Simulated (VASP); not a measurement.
# Ga4As3P (Pmm2) in VASP: notebook

Aim: see how the results for Ga4As3P move with the level of theory and the settings. Levels: PBE, r2SCAN. Tasks: single point.

Program: VASP 6.6.1. These are calculated values, not measurements. Logs are shortened: lines on timing, memory, paths and dates and some standing lists are left out, and cuts for length are marked.

## Step 1: The cell of the first run

Symmetry: Pmm2, No. 25, orthorhombic system. Conventional cell: a = 4.022 Å, b = 8.040 Å, c = 5.677 Å, α = 90.00°, β = 90.00°, γ = 90.00°. P (site symmetry mm2) has 4 Ga at 2.40 to 2.42 Å within 3.2 Å. Within 3.2 Å of Ga (site symmetry mm2) lie 2 P at 2.42 Å and 2 As at 2.48 Å. Within 3.2 Å of Ga (site symmetry m) lie 1 P at 2.40 Å and 3 As at 2.48 to 2.49 Å. Ga (site symmetry mm2) has 4 As at 2.47 to 2.48 Å within 3.3 Å. As (site symmetry m) has 4 Ga at 2.47 to 2.48 Å within 3.3 Å. As (site symmetry mm2) has 4 Ga at 2.48 to 2.49 Å within 3.3 Å.

## Step 2: Single point, PBE

INCAR

```
SYSTEM = Ga4As3P
ALGO = Normal ; EDIFF = 1E-6
ENCUT = 510 ; GGA = PE
GGA_COMPAT = .FALSE. ; ISIF = 2
ISMEAR = -1 ; LASPH = .TRUE.
LCHARG = .FALSE. ; LREAL = .FALSE.
LWAVE = .FALSE. ; NBANDS = 61
NELM = 120 ; PREC = Accurate
SIGMA = 0.02
```

KPOINTS

```
k-points
0
G
  6 4 4
  0 0 0
```

POSCAR

```
Ga4As3P
1.0
    4.0218347799      0.0000000000      0.0000000000
    0.0000000000      8.0402074467      0.0000000000
    0.0000000000      0.0000000000      5.6765831005
P Ga As
1 4 3
Direct
    0.0000000000      0.0000000000     -0.0001010274
    0.5000000000      0.0000000000      0.7630251160
    0.0000000000      0.7572492904      0.2455226569
    0.5000000000      0.5000000000      0.7459070118
    0.0000000000      0.2427507096      0.2455226569
    0.5000000000      0.7539632490      0.4999669796
    0.0000000000      0.5000000000      0.0001896264
    0.5000000000      0.2460367510      0.4999669796
```

Potentials or basis: VASP PAW PBE potentials, release 64 (P, Ga_d, As_d).

Started as:

```console
$ cat potpaw_PBE.64/P/POTCAR potpaw_PBE.64/Ga_d/POTCAR potpaw_PBE.64/As_d/POTCAR > POTCAR
$ mpirun -np 1 vasp_std > vasp.out
```

OUTCAR:

```text
SYSTEM = Ga4As3P
   EDIFF = 1E-6
   ENCUT = 510
   GGA = PE
   ISIF = 2
   ISMEAR = -1
   LASPH = .TRUE.
   LREAL = .FALSE.
   NELM = 120
   PREC = Accurate

 ion  position               nearest neighbor table
   1  0.000  0.000  1.000-   3 2.40   5 2.40   2 2.42   2 2.42
   2  0.500  0.000  0.763-   1 2.42   1 2.42   8 2.48   6 2.48
   3  0.000  0.757  0.246-   1 2.40   6 2.48   6 2.48   7 2.49
   4  0.500  0.500  0.746-   6 2.47   8 2.47   7 2.48   7 2.48
   5  0.000  0.243  0.246-   1 2.40   8 2.48   8 2.48   7 2.49
   6  0.500  0.754  0.500-   4 2.47   3 2.48   3 2.48   2 2.48
   7  0.000  0.500  0.000-   4 2.48   4 2.48   5 2.49   3 2.49
   8  0.500  0.246  0.500-   4 2.47   5 2.48   5 2.48   2 2.48

  LATTYP: Found a simple orthorhombic cell.
 ALAT       =     4.0218347799
 B/A-ratio  =     1.4114411484
 C/A-ratio  =     1.9991391707

  Lattice vectors:

 A1 = (  -4.0218347799,   0.0000000000,   0.0000000000)
 A2 = (   0.0000000000,   0.0000000000,   5.6765831005)
 A3 = (   0.0000000000,   8.0402074467,   0.0000000000)

Analysis of symmetry for initial positions (statically):
=====================================================================
 Subroutine PRICEL returns:
 Original cell was already a primitive cell.

 Routine SETGRP: Setting up the symmetry group for a
 simple orthorhombic supercell.

 Subroutine GETGRP returns: Found  4 space group operations
 (whereof  4 operations were pure point group operations)
 out of a pool of  8 trial point group operations.

The static configuration has the point symmetry C_2v.

Analysis of symmetry for dynamics (positions and initial velocities):
=====================================================================
 Subroutine PRICEL returns:
 Original cell was already a primitive cell.

 Routine SETGRP: Setting up the symmetry group for a
 simple orthorhombic supercell.

 Subroutine GETGRP returns: Found  4 space group operations
 (whereof  4 operations were pure point group operations)
 out of a pool of  8 trial point group operations.

The dynamic configuration has the point symmetry C_2v.

 Subroutine INISYM returns: Found  4 space group operations
 (whereof  4 operations are pure point group operations),
 and found     1 'primitive' translations

----------------------------------------------------------------------------------------

                                     Primitive cell

  volume of cell :     183.5602

  direct lattice vectors                    reciprocal lattice vectors
     4.021834780  0.000000000  0.000000000     0.248642735  0.000000000  0.000000000
     0.000000000  8.040207447  0.000000000     0.000000000  0.124374900  0.000000000
     0.000000000  0.000000000  5.676583101     0.000000000  0.000000000  0.176162311

  length of vectors
     4.021834780  8.040207447  5.676583101     0.248642735  0.124374900  0.176162311

  position of ions in fractional coordinates (direct lattice)
     0.000000000  0.000000000  0.999898973
     0.500000000  0.000000000  0.763025116
     0.000000000  0.757249290  0.245522657
     0.500000000  0.500000000  0.745907012
     0.000000000  0.242750710  0.245522657
     0.500000000  0.753963249  0.499966980
     0.000000000  0.500000000  0.000189626
     0.500000000  0.246036751  0.499966980

  ion indices of the primitive-cell ions
   primitive index   ion index
                 1           1
                 2           2
                 3           3
                 4           4
                 5           5
                 6           6
                 7           7
                 8           8

----------------------------------------------------------------------------------------

 KPOINTS: k-points

Automatic generation of k-mesh.
 Grid dimensions read from file:
 generate k-points for:    6    4    4

 Generating k-lattice:

  Cartesian coordinates                     Fractional coordinates (reciprocal lattice)
     0.041440456  0.000000000  0.000000000     0.166666667  0.000000000  0.000000000
     0.000000000  0.031093725  0.000000000     0.000000000  0.250000000  0.000000000
     0.000000000  0.000000000  0.044040578     0.000000000  0.000000000  0.250000000

  Length of vectors
     0.041440456  0.031093725  0.044040578

  Shift w.r.t. Gamma in fractional coordinates (k-lattice)
     0.000000000  0.000000000  0.000000000

 Subroutine IBZKPT returns following result:
 ===========================================

 Found     36 irreducible k-points:

 Following reciprocal coordinates:
            Coordinates               Weight
  0.000000  0.000000  0.000000      1.000000
  0.166667  0.000000  0.000000      2.000000
  0.333333  0.000000  0.000000      2.000000
  0.500000  0.000000  0.000000      1.000000
  0.000000  0.250000  0.000000      2.000000
  0.166667  0.250000  0.000000      4.000000
[... 16 lines left out ...]
  0.333333  0.500000  0.250000      4.000000
  0.500000  0.500000  0.250000      2.000000
 [... further k-points ...]
   k-points           NKPTS =     36   k-points in BZ     NKDIM =     36   number of bands    NBANDS=     61
   number of dos      NEDOS =    301   number of ions     NIONS =      8
   total plane-waves  NPLWV =  75600
   dimension x,y,z NGX =    30 NGY =   60 NGZ =   42
   dimension x,y,z NGXF=    60 NGYF=  120 NGZF=   84
   ions per type =               1   4   3
   NGX,Y,Z   is equivalent  to a cutoff of  12.40, 12.41, 12.30 a.u.
   NGXF,Y,Z  is equivalent  to a cutoff of  24.80, 24.81, 24.60 a.u.
 SYSTEM =  Ga4As3P
   PREC   = accura    normal or accurate (medium, high low for compatibility)
   ISTART =      0    job   : 0-new  1-cont  2-samecut
   ICHARG =      2    charge: 1-file 2-atom 10-const
   ISPIN  =      1    spin polarized calculation?
   LNONCOLLINEAR =      F non collinear calculations
   LSORBIT =      F    spin-orbit coupling
   LASPH  =      T    aspherical Exc in radial PAW
   ENCUT  =  510.0 eV  37.48 Ry    6.12 a.u.   7.41 14.81 10.45*2*pi/ulx,y,z
   NELM   =    120;   NELMIN=  2; NELMDL= -5     # of ELM steps
   EDIFF  = 0.1E-05   stopping-criterion for ELM
   LREAL  =      F    real-space projection
   EDIFFG = 0.1E-04   stopping-criterion for IOM
   NSW    =      0    number of steps for IOM
   IBRION =     -1    ionic relax: 0-MD 1-quasi-New 2-CG
   NFREE  =      0    steps in history (QN), initial steepest desc. (CG)
   ISIF   =      2    stress and relaxation
   ISYM   =      2    0-nonsym 1-usesym 2-fastsym
   POTIM  = 0.5000    time-step for ionic-motion
   TEBEG  =    0.0;   TEEND  =   0.0 temperature during run
   PSTRESS=    0.0 pullay stress
   NELECT =     102.0000    total number of electrons
   NUPDOWN=      -1.0000    fix difference up-down
   EMIN   =  10.00;   EMAX   =-10.00  energy-range for DOS
   EFERMI =   0.00;   METHOD = LEGACY
   ISMEAR =    -1;   SIGMA  =   0.02  broadening in eV -4-tet -1-fermi 0-gaus
   EFERMI_NEDOS =   21; number of points for ismear=-14 and -15
   IALGO  =     38    algorithm
   IMIX   =      4    mixing-type and parameters
     AMIX     =   0.40;   BMIX     =  1.00
     AMIX_MAG =   1.60;   BMIX_MAG =  1.00
  volume/ion in A,a.u.               =      22.95       154.84
  Fermi-wavevector in a.u.,A,eV,Ry     =   1.345908  2.543397 24.646525  1.811469
  Thomas-Fermi vector in A             =   2.473783
   LORBIT       =      0    0 simple, 1 ext, 2 COOP (PROOUT), +10 PAW based schemes
   GGA     = PE    functional components
   LHFCALC =     F    Hartree Fock is set to
   AEXX    =    0.0000 exact exchange contribution
   IVDW    =     0    specifies the selected vdW correction
   LEPSILON=     F    determine dielectric tensor
   LRPA    =     F    only Hartree local field effects (RPA)
 non-spin polarized calculation
  energy-cutoff  :      510.00
  volume of cell :      183.56
 maximum number of plane-waves:      4838
 NGX is ok and might be reduce to    30
   NGX = 15   NGY = 29   NGZ = 21

 number of electron     101.9999979 magnetization

 Free energy of the ion-electron system (eV)
  ---------------------------------------------------
  ext. energy  EPLUGINS =         0.00000000
  ---------------------------------------------------
  free energy    TOTEN  =       -33.93280903 eV

  energy without entropy =      -33.93280893  energy(sigma->0) =      -33.93280898

 E-fermi :   3.3847     XC(G=0):  -9.7009

 val. band max:        3.1447435235   @ k =   0.0000   0.0000   0.0000
 cond. band min:       3.6153200438   @ k =   0.0000   0.0000   0.0000
 fundamental gap:      0.4705765203
 Fermi energy:         3.3846796466

 k-point     1 :       0.0000    0.0000    0.0000
  band No.  band energies     occupation
      1     -31.8893      2.00000
      2     -31.8888      2.00000
      3     -31.8858      2.00000
      4     -31.8854      2.00000
      5     -31.8849      2.00000
      6     -31.8837      2.00000
[... 53 lines left out ...]
     60       8.6184      0.00000
     61       8.6293      0.00000

 k-point     2 :       0.1667    0.0000    0.0000
  band No.  band energies     occupation
      1     -31.8893      2.00000
      2     -31.8887      2.00000
      3     -31.8861      2.00000
      4     -31.8852      2.00000
      5     -31.8849      2.00000
      6     -31.8838      2.00000
[... 53 lines left out ...]
     60       7.1115      0.00000
     61       7.7658      0.00000

 k-point     3 :       0.3333    0.0000    0.0000
  band No.  band energies     occupation
      1     -31.8893      2.00000
      2     -31.8883      2.00000
      3     -31.8865      2.00000
      4     -31.8850      2.00000
      5     -31.8849      2.00000
      6     -31.8840      2.00000
[... 1333 lines left out ...]
     60       8.5431      0.00000
     61       8.5780      0.00000

 k-point    24 :       0.5000    0.5000    0.2500
  band No.  band energies     occupation
      1     -31.8892      2.00000
      2     -31.8882      2.00000
      3     -31.8864      2.00000
      4     -31.8852      2.00000
      5     -31.8849      2.00000
      6     -31.8841      2.00000
[... 53 lines left out ...]
     60       9.1458      0.00000
     61       9.3474      0.00000

 [... further k-points ...]

------------------------ aborting loop because EDIFF is reached ----------------------------------------

  FORCE on cell =-STRESS in cart. coord.  units (eV):
  Direction    XX          YY          ZZ          XY          YZ          ZX
  --------------------------------------------------------------------------------------
  -------------------------------------------------------------------------------------
  Total        0.0741904      0.0758913      0.0733622      0.0000000      0.0000000      0.0000000
  in kB        0.6475600      0.6624061      0.6403312      0.0000000      0.0000000      0.0000000
  external PRESSURE =       0.6500991 kB  Pullay stress =       0.0000000 kB

 VOLUME and BASIS-vectors are now :
 -----------------------------------------------------------------------------
  energy-cutoff  :      510.00
  volume of cell :      183.56
      direct lattice vectors                 reciprocal lattice vectors
     4.021834780  0.000000000  0.000000000     0.248642735  0.000000000  0.000000000
     0.000000000  8.040207447  0.000000000     0.000000000  0.124374900  0.000000000
     0.000000000  0.000000000  5.676583101     0.000000000  0.000000000  0.176162311

 POSITION                                       TOTAL-FORCE (eV/Angst)
 -----------------------------------------------------------------------------------
      0.00000      0.00000      5.67601        -0.000000      0.000000      0.001505
      2.01092      0.00000      4.33138        -0.000000      0.000000      0.004360
      0.00000      6.08844      1.39373        -0.000000      0.005550     -0.002824
      2.01092      4.02010      4.23420        -0.000000      0.000000      0.000155
      0.00000      1.95177      1.39373        -0.000000     -0.005550     -0.002824
      2.01092      6.06202      2.83810         0.000000      0.001012     -0.000053
      0.00000      4.02010      0.00108        -0.000000      0.000000     -0.000265
      2.01092      1.97819      2.83810         0.000000     -0.001012     -0.000053
 -----------------------------------------------------------------------------------
    total drift:                                0.000000      0.000000      0.000193

  FREE ENERGIE OF THE ION-ELECTRON SYSTEM (eV)
  ---------------------------------------------------
  free  energy   TOTEN  =       -33.9328090334 eV

  energy  without entropy=      -33.9328089262  energy(sigma->0) =      -33.93280898
```

Run time: 4.2 min. Hardware: 1 thread of Intel Xeon 6975P-C (Granite Rapids), shared host; peak memory 0.46 GiB.

Results:

* Free energy: -33.9328 eV
* Pressure: 0.1 GPa
* Largest force: 0.006 eV/Å
* Band gap on the k mesh: 0.47 eV

Forces on the atoms (eV/Å):
```
P    0.000  0.000  0.002
Ga   0.000  0.000  0.004
Ga   0.000  0.006 -0.003
Ga   0.000  0.000  0.000
Ga   0.000 -0.006 -0.003
As   0.000  0.001  0.000
As   0.000  0.000  0.000
As   0.000 -0.001  0.000
```

Caveat: semilocal functionals underestimate gaps, and a narrow one can read as zero.

## Step 3: Single point, r2SCAN

This run uses another cell than the first one, of 22.09 Å³/atom.

POSCAR

```
Ga4As3P
1.0
    3.9703273764      0.0000000000      0.0000000000
    0.0000000000      7.9380511619      0.0000000000
    0.0000000000      0.0000000000      5.6066590795
P Ga As
1 4 3
Direct
    0.0000000000      0.0000000000     -0.0000724647
    0.5000000000      0.0000000000      0.7623229516
    0.0000000000      0.7567433926      0.2457707999
    0.5000000000      0.5000000000      0.7460645278
    0.0000000000      0.2432566074      0.2457707999
    0.5000000000      0.7537233582      0.4999858221
    0.0000000000      0.5000000000      0.0001717412
    0.5000000000      0.2462766418      0.4999858221
```

INCAR.step1

```
PREC = Accurate
ENCUT = 520
ISMEAR = 0
SIGMA = 0.01
LREAL = F
LASPH = T
NELM = 100
NBANDS = 46
GGA = PE
ALGO = Normal
EDIFF = 1E-4
LWAVE = T
LCHARG = F
KPAR = 4
```

INCAR.step2

```
PREC = Accurate
ENCUT = 520
EDIFF = 1E-6
ISMEAR = 0
SIGMA = 0.01
LREAL = F
LASPH = T
NELM = 100
ALGO = Normal
ISIF = 2
LWAVE = F
LCHARG = T
METAGGA = R2SCAN
LMIXTAU = T
LVHAR = T
NBANDS = 46
ISTART = 1
KPAR = 4
```

KPOINTS

```
Automatic mesh
0
Gamma
  6 4 6
```

Potentials or basis: VASP PAW PBE potentials, release 64 (P, Ga_d, As).

Started as:

```console
$ cat potpaw_PBE.64/P/POTCAR potpaw_PBE.64/Ga_d/POTCAR potpaw_PBE.64/As/POTCAR > POTCAR
$ cp INCAR.step1 INCAR
$ mpirun -np 4 vasp_std > vasp.out
$ cp INCAR.step2 INCAR
$ mpirun -np 4 vasp_std > vasp.out
```

OUTCAR:

```text
PREC = Accurate
   ENCUT = 520
   EDIFF = 1E-6
   ISMEAR = 0
   LREAL = F
   LASPH = T
   NELM = 100
   ISIF = 2
   METAGGA = R2SCAN
   ISTART = 1

 ion  position               nearest neighbor table
   1  0.000  0.000  1.000-   3 2.37   5 2.37   2 2.39   2 2.39
   2  0.500  0.000  0.762-   1 2.39   1 2.39   8 2.45   6 2.45
   3  0.000  0.757  0.246-   1 2.37   6 2.44   6 2.44   7 2.46
   4  0.500  0.500  0.746-   6 2.44   8 2.44   7 2.44   7 2.44
   5  0.000  0.243  0.246-   1 2.37   8 2.44   8 2.44   7 2.46
   6  0.500  0.754  0.500-   4 2.44   3 2.44   3 2.44   2 2.45
   7  0.000  0.500  0.000-   4 2.44   4 2.44   5 2.46   3 2.46
[... 1391 lines left out ...]
  Total        0.0341266      0.0279893      0.0914146      0.0000000      0.0000000      0.0000000
  in kB        0.3094279      0.2537803      0.8288614      0.0000000      0.0000000      0.0000000
  external PRESSURE =       0.4640232 kB  Pullay stress =       0.0000000 kB

 VOLUME and BASIS-vectors are now :
 -----------------------------------------------------------------------------
  energy-cutoff  :      520.00
  volume of cell :      176.70
      direct lattice vectors                 reciprocal lattice vectors
     3.970327376  0.000000000  0.000000000     0.251868399  0.000000000  0.000000000
     0.000000000  7.938051162  0.000000000     0.000000000  0.125975505  0.000000000
     0.000000000  0.000000000  5.606659079     0.000000000  0.000000000  0.178359338

 POSITION                                       TOTAL-FORCE (eV/Angst)
 -----------------------------------------------------------------------------------
      0.00000      0.00000      5.60625         0.000000      0.000000     -0.000670
      1.98516      0.00000      4.27408         0.000000      0.000000      0.004218
      0.00000      6.00707      1.37795         0.000000      0.005797     -0.002064
      1.98516      3.96903      4.18293         0.000000      0.000000      0.008643
      0.00000      1.93098      1.37795        -0.000000     -0.005797     -0.002064
      1.98516      5.98309      2.80325         0.000000      0.000914     -0.002759
      0.00000      3.96903      0.00096         0.000000      0.000000     -0.002544
      1.98516      1.95496      2.80325         0.000000     -0.000914     -0.002759
 -----------------------------------------------------------------------------------
    total drift:                                0.000000      0.000000      0.023417

  FREE ENERGIE OF THE ION-ELECTRON SYSTEM (eV)
  ---------------------------------------------------
  free  energy   TOTEN  =      -102.5826001175 eV

  energy  without entropy=     -102.5826001175  energy(sigma->0) =     -102.58260012
```

OUTCAR.step1:

```text
PREC = Accurate
   ENCUT = 520
   ISMEAR = 0
   LREAL = F
[... 1423 lines left out ...]
      0.00000      1.93098      1.37795         0.000000     -0.044582     -0.037532
      1.98516      5.98309      2.80325         0.000000      0.006289     -0.000471
      0.00000      3.96903      0.00096         0.000000      0.000000      0.014679
      1.98516      1.95496      2.80325         0.000000     -0.006289     -0.000471
 -----------------------------------------------------------------------------------
    total drift:                                0.000000      0.000000      0.001464

  FREE ENERGIE OF THE ION-ELECTRON SYSTEM (eV)
  ---------------------------------------------------
  free  energy   TOTEN  =       -33.8321840612 eV

  energy  without entropy=      -33.8321840612  energy(sigma->0) =      -33.83218406
```

OSZICAR.step1:

```text
N       E                     dE             d eps       ncg     rms          rms(c)
DAV:   1     0.637723705134E+03    0.63772E+03   -0.32540E+04  4764   0.225E+03
DAV:   2     0.710036639049E+02   -0.56672E+03   -0.54543E+03  4640   0.605E+02
DAV:   3    -0.282622405649E+02   -0.99266E+02   -0.95544E+02  5130   0.172E+02
DAV:   4    -0.343891040645E+02   -0.61269E+01   -0.60863E+01  5496   0.426E+01
DAV:   5    -0.345740158792E+02   -0.18491E+00   -0.18468E+00  5414   0.731E+00    0.660E+00
DAV:   6    -0.339010449721E+02    0.67297E+00   -0.12480E+00  6328   0.121E+01    0.382E+00
DAV:   7    -0.338282484882E+02    0.72796E-01   -0.67743E-01  5188   0.368E+00    0.137E+00
DAV:   8    -0.338308080354E+02   -0.25595E-02   -0.12078E-01  5672   0.497E+00    0.248E-01
DAV:   9    -0.338313304047E+02   -0.52237E-03   -0.16485E-02  5398   0.258E+00    0.965E-02
DAV:  10    -0.338317470160E+02   -0.41661E-03   -0.40812E-03  5872   0.817E-01    0.619E-02
DAV:  11    -0.338321220341E+02   -0.37502E-03   -0.13239E-03  5208   0.292E-01    0.248E-02
DAV:  12    -0.338321840612E+02   -0.62027E-04   -0.14804E-04  3356   0.178E-01
   1 F= -.33832184E+02 E0= -.33832184E+02  d E =-.284509E-23
```

Run time: 5.7 min. Hardware: 4 MPI ranks of Intel Xeon Platinum 8259CL at 2.50GHz (Skylake/Cascade Lake), shared host; peak memory 0.51 GiB.

What came out:

```yaml
Free_energy: -102.5826 eV
Pressure: 0.0 GPa
Largest_force: 0.009 eV/Å
Band_gap_on_the_k_mesh: 1.24 eV
```

Forces on the atoms (eV/Å):
```
P    0.000  0.000 -0.001
Ga   0.000  0.000  0.004
Ga   0.000  0.006 -0.002
Ga   0.000  0.000  0.009
Ga   0.000 -0.006 -0.002
As   0.000  0.001 -0.003
As   0.000  0.000 -0.003
As   0.000 -0.001 -0.003
```

Caveat: the PAW data sets were made with another functional, which shifts forces and pressure a little. A k mesh can miss the band edges.
